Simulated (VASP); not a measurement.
Here is a VASP 6.6.1 calculation.

File INCAR:

```
  ALGO = Normal
  EDIFF = 1E-6
  ENCUT = 600
  GGA = PS
  GGA_COMPAT = False
  ISIF = 2
  ISMEAR = -1
  LASPH = True
  LCHARG = False
  LREAL = False
  LWAVE = False
  NBANDS = 26
  NELM = 120
  PREC = Accurate
  SIGMA = 0.03
```

Contents of KPOINTS:

```
k-points
0
Gamma
  8 8 8
```

POSCAR

```
Mg2ZnO3
1.0
   -1.4982920636      2.1142581433      4.4846357822
    1.4982920636     -2.1142581433      4.4846357822
    1.4982920636      2.1142581433     -4.4846357822
Mg Zn O
2 1 3
Direct
    0.6654874660      0.6654874660      0.0000000000
    0.3345125340      0.3345125340      0.0000000000
    0.0000000000      0.0000000000      0.0000000000
    0.5000000000      0.0000000000      0.5000000000
    0.1702787670      0.6702787670      0.5000000000
    0.8297212330      0.3297212330      0.5000000000
```

Potentials or basis: VASP PAW PBE potentials, release 64 (Mg, Zn, O).

Launch:

```bash
$ cat potpaw_PBE.64/Mg/POTCAR potpaw_PBE.64/Zn/POTCAR potpaw_PBE.64/O/POTCAR > POTCAR
$ mpirun -np 1 vasp_std > vasp.out
```

**Question.** What does it give for the largest force?

**Answer.** 0.061 eV/Å.

**Question.** Estimate the band gap on the k mesh.

**Answer.** 2.80 eV (least direct gap 3.53 eV).

**Question.** Estimate the pressure.

**Answer.** -0.2 GPa.

Forces on the atoms (eV/Å):
```
Mg   0.000  0.000  0.001
Mg   0.000  0.000 -0.001
Zn   0.000  0.000  0.000
O    0.000  0.000  0.000
O    0.000  0.000  0.061
O    0.000  0.000 -0.061
```

Caveat: the PAW data sets were made with another functional, which shifts forces and pressure a little. A k mesh can miss the band edges.

The PBEsol single point behind this (6 atoms in its input) took 3.8 min (wall time) on one MPI rank of virtual AMD Turin. The host was shared, so the time is rough.
